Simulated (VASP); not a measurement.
Input of a VASP 6.6.1 run:

Contents of INCAR:

```
SYSTEM = ScBPt3
PREC = Accurate ; ENCUT = 500
EDIFF = 1E-6 ; ISMEAR = 0
SIGMA = 0.1 ; LREAL = .FALSE.
LASPH = .TRUE. ; NELM = 120
ALGO = Normal ; ISIF = 2
LWAVE = .FALSE. ; LCHARG = .FALSE.
GGA = PE ; NBANDS = 30
GGA_COMPAT = .FALSE.
```

File KPOINTS:

```
Automatic mesh
0
G
  8 8 8
  0 0 0
```

Contents of POSCAR:

```
ScBPt3
1.0
    4.2231572726      0.0000000000      0.0000000000
    0.0000000000      4.2231572726      0.0000000000
    0.0000000000      0.0000000000      4.2231572726
Sc B Pt
1 1 3
Direct
    0.0000000000      0.0000000000      0.0000000000
    0.5000000000      0.5000000000      0.5000000000
    0.0000000000      0.5000000000      0.5000000000
    0.5000000000      0.5000000000      0.0000000000
    0.5000000000      0.0000000000      0.5000000000
```

Potentials or basis: VASP PAW PBE potentials, release 64 (Sc_sv, B, Pt).

The run is started by

```sh
$ cat potpaw_PBE.64/Sc_sv/POTCAR potpaw_PBE.64/B/POTCAR potpaw_PBE.64/Pt/POTCAR > POTCAR
$ mpirun -np 1 vasp_std > vasp.out
```

(1) Predict the pressure.

(2) Predict the band gap on the k mesh.

## Answers

(1) 4.4 GPa.

(2) zero (bands 22 and 23 overlap by 1.32 eV).

Caveat: the cell differs from its parent crystal (strained); the cell stands under pressure; spin-orbit coupling is left out, which moves the levels of the heavy elements.

Cost: the PBE single point behind this (5 atoms in its input) needed 44 s on one MPI rank of Intel Xeon 8481C. The host was shared, so the time is rough.
